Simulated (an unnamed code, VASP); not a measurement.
## One calculation of GaSb, two programs

Contents of POSCAR:

```
GaSb
1.0
   -2.7534340000      2.7534340000      1.5907070000
    2.7534340000     -2.7534340000      1.5907070000
    2.7534340000      2.7534340000     -1.5907070000
Sb Ga
1 1
Direct
    0.0000000000      0.0000000000      0.0000000000
    0.7500000000      0.2500000000      0.5000000000
```

Contents of INCAR.step1:

```
ALGO = Normal
EDIFF = 1E-5
ENCUT = 520
GGA = PE
ISIF = 2
ISMEAR = -1
KPAR = 4
LASPH = T
LCHARG = F
LREAL = F
LWAVE = T
NBANDS = 16
NELM = 100
PREC = Accurate
SIGMA = 0.05
```

The input INCAR.step2:

```
AEXX = 0.25
ALGO = Normal
EDIFF = 1E-6
ENCUT = 520
GGA = PE
ISIF = 2
ISMEAR = -1
ISTART = 1
KPAR = 4
LASPH = T
LCHARG = F
LHFCALC = T
LREAL = F
LWAVE = F
NBANDS = 16
NELM = 100
PREC = Accurate
PRECFOCK = Normal
SIGMA = 0.05
```

The input KPOINTS:

```
k-points
0
Gamma
  6 6 6
```

Contents of input.yaml:

```yaml
crystal:
  lattice:
    - [-2.753434, 2.753434, 1.590707]
    - [2.753434, -2.753434, 1.590707]
    - [2.753434, 2.753434, -1.590707]
  atoms:
    - { symbol: Sb, position: [0.0, 0.0, 0.0] }
    - { symbol: Ga, position: [0.75, 0.25, 0.5] }
hamiltonian:
  xc: pbe0
  pseudopotentials: { kind: paw }
kpoints:
  mp_grid: { grid: [6, 6, 6] }
scf:
  occupations: { method: fermi_dirac, width: 0.05 }
output:
  forces: true
  stress: true
  eigenvalues: true
  write_density: true
  write_potential: true
  elf: true
  volumetric_format: npy
```

Alike in both runs: task single point; functional PBE0; k mesh 6 × 6 × 6; occupations fermi-dirac, width 0.05 eV; no spin polarisation.

|  | VASP | unnamed code |
| --- | --- | --- |
| version | VASP 6.6.1 | unnamed code |
| potentials or method | VASP PAW PBE potentials, release 64 (Sb, Ga_d) | unnamed-code PAW |
| plane-wave cutoff (eV) | 520 | 420 |
| valence electrons in the cell | 18 | 28 |

The unnamed code gave:

| Property | Result |
| --- | --- |
| gap on the k mesh at the Fermi level (eV) | none |
| pressure (GPa) | -1.7 |
| traceless stress, the component that is largest in VASP (GPa) | -1.84 |

Problem. Which values does VASP return?

Solution. gap on the k mesh at the Fermi level (eV): none; pressure (GPa): -2.3; traceless stress, the component that is largest in VASP (GPa): -1.80.

A gap of «none» marks a metal or a gap that the smearing closes. The functional is the same, so the differences come from potentials, cutoffs and numerics. VASP's potentials hold 18 valence electrons a cell and the unnamed code's 28, so a difference there can come from the potentials and not from the codes.

The k mesh is coarse, so the values compare programs but aren't converged. Spin-orbit coupling is off throughout.

Cost of the runs:

- unnamed code: 67 s of wall time on 2 threads of an Intel Xeon Platinum 8259CL (Skylake/Cascade Lake), started by `dft run input.yaml --threads 2 --pin off --max-ram 5632MiB --backend cpu --events-out ev --progress --plain --runs-dir out`.

Each time is that of a single run on a shared host, so it is rough. A run may also have computed things that aren't shown. The unnamed code was a development build. These times show the scale of the cost.
